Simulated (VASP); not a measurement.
Runs of VASP 6.6.1 on Ag. The structure is that of space group Fm-3m (No. 225), or close to it. The cells are those of the table. 

```tsv
cell	k mesh	gap on the mesh (eV)	pressure (GPa)
a = 2.907 Å, angles 60.0°, 1 atom	18 × 18 × 18	none	-4.6
a = 2.915 Å, angles 60.0°, 1 atom	18 × 18 × 18	none	-5.3
a = 2.882 Å, angles 60.0°, 1 atom	18 × 18 × 18	none	(a)
a = 2.895, b = 2.917, c = 2.917 Å, angles 59.5, 60.2, 60.2°, 1 atom	16 × 16 × 16	none	-4.8
```

Alike in all rows: task single point; level PBEsol; potentials or basis VASP PAW PBE potentials, release 64 (Ag); no spin polarisation; cutoff (eV) 500; smearing gaussian 0.1 eV.

Question: Fill in the values left out.

Answer: (a) -1.9.

Caveats: the PAW data sets were made with another functional, which shifts forces and pressure a little; the cell stands under tension (at least some runs).

A k mesh can miss the band edges, and the runs leave out spin-orbit coupling on Ag.

A gap of «none» marks levels without a gap at the run's occupations.

Time and hardware: 4 timed runs behind this (PBEsol single point) took 20 to 46 s of wall time each, on one MPI rank of Intel Xeon (Emerald Rapids) or Intel Xeon 8481C. Launch command: `mpirun -np 1 vasp_std > vasp.out`. The hosts were shared, so the times are rough.
